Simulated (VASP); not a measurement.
# KF (Fm-3m) in VASP: vibrations by perturbation theory with PBEsol

Aim: the vibrations by perturbation theory of KF with PBEsol.

Program: VASP 6.6.1. These are calculated values, not measurements. Logs are shortened: lines on timing, memory, paths and dates and some standing lists are left out, and cuts for length are marked.

### Step 1. The cell of the first run

The structure is cubic, space group Fm-3m (No. 225). Conventional cell: a = 5.257 Å, b = 5.257 Å, c = 5.257 Å, α = 90.00°, β = 90.00°, γ = 90.00°. Within 3.5 Å of K (site symmetry m-3m) lie 6 F at 2.63 Å. Within 3.5 Å of F (site symmetry m-3m) lie 6 K at 2.63 Å.

### Step 2. Vibrations by perturbation theory, PBEsol

Input file INCAR:

```
ALGO = Normal
EDIFF = 1E-8
ENCUT = 520
GGA = PS
IBRION = 8
ISIF = 2
ISMEAR = 0
LASPH = T
LCHARG = T
LEPSILON = T
LREAL = F
LWAVE = F
NELM = 80
NSW = 1
PREC = Accurate
SIGMA = 0.01
```

Input file KPOINTS:

```
k-points
0
Gamma
  8 8 8
```

Input file POSCAR:

```
KF
1.0
    0.0000000000      2.6286265582      2.6286265582
    2.6286265582      0.0000000000      2.6286265582
    2.6286265582      2.6286265582      0.0000000000
K F
1 1
Direct
    0.0000000000      0.0000000000      0.0000000000
    0.5000000000      0.5000000000      0.5000000000
```

Potentials or basis: VASP PAW PBE potentials, release 64 (K_sv, F).

Launch:

```
> cat potpaw_PBE.64/K_sv/POTCAR potpaw_PBE.64/F/POTCAR > POTCAR
> mpirun -np 1 vasp_std > vasp.out
```

OUTCAR:

```text
EDIFF = 1E-8
   ENCUT = 520
   GGA = PS
   IBRION = 8
   ISIF = 2
   ISMEAR = 0
   LASPH = T
   LEPSILON = T
   LREAL = F
   NELM = 80
   NSW = 1
   PREC = Accurate

 ion  position               nearest neighbor table
   1  0.000  0.000  0.000-   2 2.63   2 2.63   2 2.63   2 2.63   2 2.63   2 2.63
   2  0.500  0.500  0.500-   1 2.63   1 2.63   1 2.63   1 2.63   1 2.63   1 2.63

  LATTYP: Found a face centered cubic cell.
 ALAT       =     5.2572531164

  Lattice vectors:

 A1 = (   0.0000000000,   2.6286265582,   2.6286265582)
 A2 = (   2.6286265582,   0.0000000000,   2.6286265582)
 A3 = (   2.6286265582,   2.6286265582,   0.0000000000)

Analysis of symmetry for initial positions (statically):
=====================================================================
 Subroutine PRICEL returns:
 Original cell was already a primitive cell.

 Routine SETGRP: Setting up the symmetry group for a
 face centered cubic supercell.

 Subroutine GETGRP returns: Found 48 space group operations
 (whereof 48 operations were pure point group operations)
 out of a pool of 48 trial point group operations.

The static configuration has the point symmetry O_h .

Analysis of symmetry for dynamics (positions and initial velocities):
=====================================================================
 Subroutine PRICEL returns:
 Original cell was already a primitive cell.

 Routine SETGRP: Setting up the symmetry group for a
 face centered cubic supercell.

 Subroutine GETGRP returns: Found 48 space group operations
 (whereof 48 operations were pure point group operations)
 out of a pool of 48 trial point group operations.

The dynamic configuration has the point symmetry O_h .

 Subroutine INISYM returns: Found 48 space group operations
 (whereof 48 operations are pure point group operations),
 and found     1 'primitive' translations

----------------------------------------------------------------------------------------

                                     Primitive cell

  volume of cell :      36.3259

  direct lattice vectors                    reciprocal lattice vectors
     0.000000000  2.628626558  2.628626558    -0.190213402  0.190213402  0.190213402
     2.628626558  0.000000000  2.628626558     0.190213402 -0.190213402  0.190213402
     2.628626558  2.628626558  0.000000000     0.190213402  0.190213402 -0.190213402

  length of vectors
     3.717439329  3.717439329  3.717439329     0.329459276  0.329459276  0.329459276

  position of ions in fractional coordinates (direct lattice)
     0.000000000  0.000000000  0.000000000
     0.500000000  0.500000000  0.500000000

  ion indices of the primitive-cell ions
   primitive index   ion index
                 1           1
                 2           2

----------------------------------------------------------------------------------------

 KPOINTS: k-points

Automatic generation of k-mesh.
 Grid dimensions read from file:
 generate k-points for:    8    8    8

 Generating k-lattice:

  Cartesian coordinates                     Fractional coordinates (reciprocal lattice)
    -0.023776675  0.023776675  0.023776675     0.125000000  0.000000000  0.000000000
     0.023776675 -0.023776675  0.023776675     0.000000000  0.125000000  0.000000000
     0.023776675  0.023776675 -0.023776675     0.000000000  0.000000000  0.125000000

  Length of vectors
     0.041182410  0.041182410  0.041182410

  Shift w.r.t. Gamma in fractional coordinates (k-lattice)
     0.000000000  0.000000000  0.000000000

 Subroutine IBZKPT returns following result:
 ===========================================

 Found     29 irreducible k-points:

 Following reciprocal coordinates:
            Coordinates               Weight
  0.000000  0.000000  0.000000      1.000000
  0.125000  0.000000  0.000000      8.000000
  0.250000  0.000000  0.000000      8.000000
[... 462 lines left out ...]
  volume of cell :       36.33
      direct lattice vectors                 reciprocal lattice vectors
     0.000000000  2.628626558  2.628626558    -0.190213402  0.190213402  0.190213402
     2.628626558  0.000000000  2.628626558     0.190213402 -0.190213402  0.190213402
     2.628626558  2.628626558  0.000000000     0.190213402  0.190213402 -0.190213402

 POSITION                                       TOTAL-FORCE (eV/Angst)
 -----------------------------------------------------------------------------------
      0.00000      0.00000      0.00000        -0.000000     -0.000000      0.000000
      2.62863      2.62863      2.62863         0.000000      0.000000     -0.000000
 -----------------------------------------------------------------------------------
    total drift:                                0.000000      0.000000      0.000000

  FREE ENERGIE OF THE ION-ELECTRON SYSTEM (eV)
  ---------------------------------------------------
  free  energy   TOTEN  =        -8.5151080554 eV

  energy  without entropy=       -8.5151080554  energy(sigma->0) =       -8.51510806

 HEAD OF MICROSCOPIC STATIC DIELECTRIC TENSOR (INDEPENDENT PARTICLE, excluding Hartree and local field effects)
 ------------------------------------------------------
           2.165416     0.000000    -0.000000
           0.000000     2.165416     0.000000
          -0.000000     0.000000     2.165416
 ------------------------------------------------------

 Free energy of the ion-electron system (eV)
  ---------------------------------------------------
  ---------------------------------------------------
  free energy    TOTEN  =        -0.11511733 eV

  energy without entropy =       -0.11511733

------------------------ aborting loop because EDIFF is reached ----------------------------------------

--------------------------------------- Ionic step        2  -------------------------------------------

------------------------ aborting loop because EDIFF is reached ----------------------------------------

--------------------------------------- Ionic step        3  -------------------------------------------

------------------------ aborting loop because EDIFF is reached ----------------------------------------

 PIEZOELECTRIC TENSOR FIELD DIRECTION 3  (e Angst)
 -----------------------------------------------------------------------------
    -0.00009  0.00000 -0.00000           ( -0.00000  0.00000  0.00000)
     0.00000 -0.00009  0.00000           (  0.00000 -0.00000  0.00000)
     0.00000 -0.00000 -0.00021           (  0.00000  0.00000 -0.00001)

 PIEZOELECTRIC TENSOR FIELD DIRECTION 3  (C/m^2)
 -----------------------------------------------------------------------------
    -0.00004  0.00000 -0.00000
     0.00000 -0.00004  0.00000
     0.00000 -0.00000 -0.00009

--------------------------------------- Ionic step        4  -------------------------------------------

------------------------ aborting loop because EDIFF is reached ----------------------------------------

[... ionic steps 5 to 6 ...]

--------------------------------------- Ionic step        7  -------------------------------------------

 Free energy of the ion-electron system (eV)
  ---------------------------------------------------
  ---------------------------------------------------
  free energy    TOTEN  =        -0.53212866 eV

  energy without entropy =       -0.53212866

------------------------ aborting loop because EDIFF is reached ----------------------------------------

 INTERNAL STRAIN TENSOR  FOR ION    2  DIRECTION 1   (eV/Angst):
 -----------------------------------------------------------------------------
    -0.01351 -0.00000  0.00000
    -0.00000  0.00368 -0.00000
     0.00000 -0.00000  0.00368

 MACROSCOPIC STATIC DIELECTRIC TENSOR (including local field effects in DFT)
 ------------------------------------------------------
           2.040049    -0.000000     0.000000
          -0.000000     2.040049     0.000000
           0.000000     0.000000     2.040049
 ------------------------------------------------------

 PIEZOELECTRIC TENSOR (including local field effects)  for field in x, y, z        (e  Angst)
          XX          YY          ZZ          XY          YZ          ZX
  --------------------------------------------------------------------------------
  x     0.00000     0.00000     0.00000     0.00000     0.00000     0.00000
  y     0.00000     0.00000     0.00000     0.00000     0.00000     0.00000
  z     0.00000     0.00000     0.00000     0.00000     0.00000     0.00000

 PIEZOELECTRIC TENSOR (including local field effects)  for field in x, y, z        (C/m^2)
          XX          YY          ZZ          XY          YZ          ZX
  --------------------------------------------------------------------------------
  x     0.00000     0.00000     0.00000     0.00000     0.00000     0.00000
  y     0.00000     0.00000     0.00000     0.00000     0.00000     0.00000
  z     0.00000     0.00000     0.00000     0.00000     0.00000     0.00000

 BORN EFFECTIVE CHARGES (including local field effects) (in |e|, cummulative output)
 ---------------------------------------------------------------------------------
 ion    1
    1     1.14531    -0.00000     0.00000
    2    -0.00000     1.14531     0.00000
    3     0.00000     0.00000     1.14531
 ion    2
    1    -1.14531     0.00000    -0.00000
    2     0.00000    -1.14531     0.00000
    3     0.00000    -0.00000    -1.14531

 INTERNAL STRAIN TENSOR FOR ION    2 for displacements in x,y,z  (eV/Angst):
          X           Y           Z          XY          YZ          ZX
  --------------------------------------------------------------------------------
  x     0.00000     0.00000     0.00000     0.00000     0.00000     0.00000
  y     0.00000     0.00000     0.00000     0.00000     0.00000     0.00000
  z     0.00000     0.00000     0.00000     0.00000     0.00000     0.00000

 SECOND DERIVATIVES (NOT SYMMETRIZED)
 ------------------------------------
               1X          1Y          1Z          2X          2Y          2Z
  1X    -1.834009    0.000000    0.000000    1.834009    0.000000    0.000000
  1Y     0.000000   -1.834009    0.000000    0.000000    1.834009    0.000000
  1Z     0.000000    0.000000   -1.834009    0.000000    0.000000    1.834009
  2X     1.886222    0.000000    0.000000   -1.886222    0.000000    0.000000
  2Y     0.000000    1.886222    0.000000    0.000000   -1.886222    0.000000
  2Z     0.000000    0.000000    1.886222    0.000000    0.000000   -1.886222

 Eigenvectors and eigenvalues of the dynamical matrix
 ----------------------------------------------------

   1 f  =    5.977557 THz    37.558100 2PiTHz  199.389848 cm-1    24.721179 meV
             X         Y         Z           dx          dy          dz
      0.000000  0.000000  0.000000     0.000000    0.566461    0.000000
      2.628627  2.628627  2.628627     0.000000   -0.824088    0.000000
[... 21 lines left out ...]
   6 f/i=    0.039165 THz     0.246080 2PiTHz    1.306396 cm-1     0.161972 meV
             X         Y         Z           dx          dy          dz
      0.000000  0.000000  0.000000     0.000000    0.000000    0.824088
      2.628627  2.628627  2.628627     0.000000    0.000000    0.566461

--------------------------------------------------------------------------------------------------------

 MACROSCOPIC STATIC DIELECTRIC TENSOR IONIC CONTRIBUTION
 ------------------------------------------------------
           3.512464    -0.000000    -0.000000
          -0.000000     3.512464    -0.000000
          -0.000000    -0.000000     3.512464
 ------------------------------------------------------

 ELASTIC MODULI CONTR FROM IONIC RELAXATION (kBar)
 Direction    XX          YY          ZZ          XY          YZ          ZX
 --------------------------------------------------------------------------------
 XX           0.0000      0.0000      0.0000      0.0000      0.0000      0.0000
 YY           0.0000      0.0000      0.0000      0.0000      0.0000      0.0000
 ZZ           0.0000      0.0000      0.0000      0.0000      0.0000      0.0000
 XY           0.0000      0.0000      0.0000      0.0000      0.0000      0.0000
 YZ           0.0000      0.0000      0.0000      0.0000      0.0000      0.0000
 ZX           0.0000      0.0000      0.0000      0.0000      0.0000      0.0000
 --------------------------------------------------------------------------------

 PIEZOELECTRIC TENSOR IONIC CONTR  for field in x, y, z        (C/m^2)
          XX          YY          ZZ          XY          YZ          ZX
  --------------------------------------------------------------------------------
  x     0.00000     0.00000     0.00000     0.00000     0.00000     0.00000
  y     0.00000     0.00000     0.00000     0.00000     0.00000     0.00000
  z     0.00000     0.00000     0.00000     0.00000     0.00000     0.00000
```

It took 9.5 min on 1 thread of Oxide Virtual Turin-like, shared host; peak memory 0.19 GiB.

Results:

```
Electronic dielectric tensor (diagonal)                 : 2.04
Born charges (mean of the diagonal)                     : K +1.15; F -1.15 e
Highest phonon frequency at Γ, LO-TO splitting left out : 199 cm⁻¹
```

Phonon frequencies in cm⁻¹ (negative: imaginary):
| q point | frequencies |
| --- | --- |
| (0.000, 0.000, 0.000) | -1 -1 -1 199 199 199 |

Electronic dielectric tensor:
```
2.04 0.00 0.00
0.00 2.04 0.00
0.00 0.00 2.04
```

Born effective charge tensors (e):
atom 1, K
```
1.15 0.00 0.00
0.00 1.15 0.00
0.00 0.00 1.15
```
atom 2, F
```
-1.15  0.00  0.00
 0.00 -1.15  0.00
 0.00  0.00 -1.15
```

Caveat: the cell stands under pressure or tension, which shifts response properties.
